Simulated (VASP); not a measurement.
Crystal: Nd2ScCl2.

```
CELL_PARAMETERS angstrom
4.60937 0.00000 0.00000
-2.30469 3.99184 0.00000
0.00000 0.00000 7.82581
ATOMIC_POSITIONS crystal
Nd 0.33333 0.66667 0.62000
Nd 0.66667 0.33333 0.38000
Sc 0.00000 0.00000 0.00000
Cl 0.33333 0.66667 0.26000
Cl 0.66667 0.33333 0.74000
```

The cell was built from a structure type or drawn by symmetry, and may not be a known phase.

| Item | Value |
| --- | --- |
| Program | VASP 6.6.1 |
| Task | relaxation of cell and atoms |
| Functional | PBE |
| Potentials or basis | VASP PAW PBE potentials, release 64 (Nd_3, Sc_sv, Cl), 4f in core |
| Cutoff | 500 eV |
| k mesh | 6 × 6 × 2 |
| Occupations | gaussian, width 0.1 eV |
| Spin | no spin polarisation |

At the start: pressure 0.7 GPa; volume 28.80 Å³/atom.

**Question.** How do energy, volume and symmetry change on relaxing?

**Answer.** Over 19 steps the energy falls by 180.0 meV/atom and the volume is 29.83 Å³/atom (+3.6 %); space group P-3m1 (No. 164, to 0.1 Å) before and after.

Step by step:
```tsv
step	energy change (eV)	largest force (eV/Å)	pressure (GPa)	volume (Å³)
1	0.0000	2.1538	0.73	143.99
2	-0.3513	1.2799	-0.64	146.74
3	-0.5573	0.6000	-1.43	150.15
4	-0.5506	0.3497	-2.08	157.13
5	-0.6116	0.4485	-1.87	153.73
6	-0.6906	0.3282	0.89	143.27
7	-0.6924	0.3458	0.48	144.60
8	-0.7782	0.3993	0.46	143.06
9	-0.7081	0.6055	2.66	137.43
10	-0.8304	0.3097	0.66	141.49
11	-0.8388	0.0870	1.16	140.00
12	-0.8418	0.1733	0.97	140.49
13	-0.8522	0.2538	-0.78	146.92
14	-0.8565	0.2282	-0.19	144.61
15	-0.8695	0.1870	-0.16	145.37
16	-0.8942	0.0893	-0.05	147.63
17	-0.8961	0.1320	0.02	148.65
18	-0.8926	0.1098	-0.01	149.83
19	-0.9000	0.0370	-0.02	149.15
```

Final structure:
```
Nd Sc Cl
1.0
     4.78245    0.00000    0.00000
    -2.39123    4.14172    0.00000
     0.00000    0.00000    7.53014
Nd Sc Cl
2 1 2
Direct
  0.33333 0.66667 0.67298
  0.66667 0.33333 0.32702
  0.00000 0.00000 0.00000
  0.33333 0.66667 0.29505
  0.66667 0.33333 0.70495
```

Caveat: the k points lie up to 0.42 Å⁻¹ apart in the final cell, too coarse for converged energies and pressures of a metal; an odd number of electrons without spin polarisation forces a metal; a magnetic or distorted state may lie lower; the run has no spin polarisation.

The PBE cell relaxation behind this (5 atoms in its input) took 9.7 min of wall time on one MPI rank of AMD EPYC 9R45 (Zen 5). Launch command: `mpirun -np 1 vasp_std > vasp.out`. The host was shared, so the time is rough.
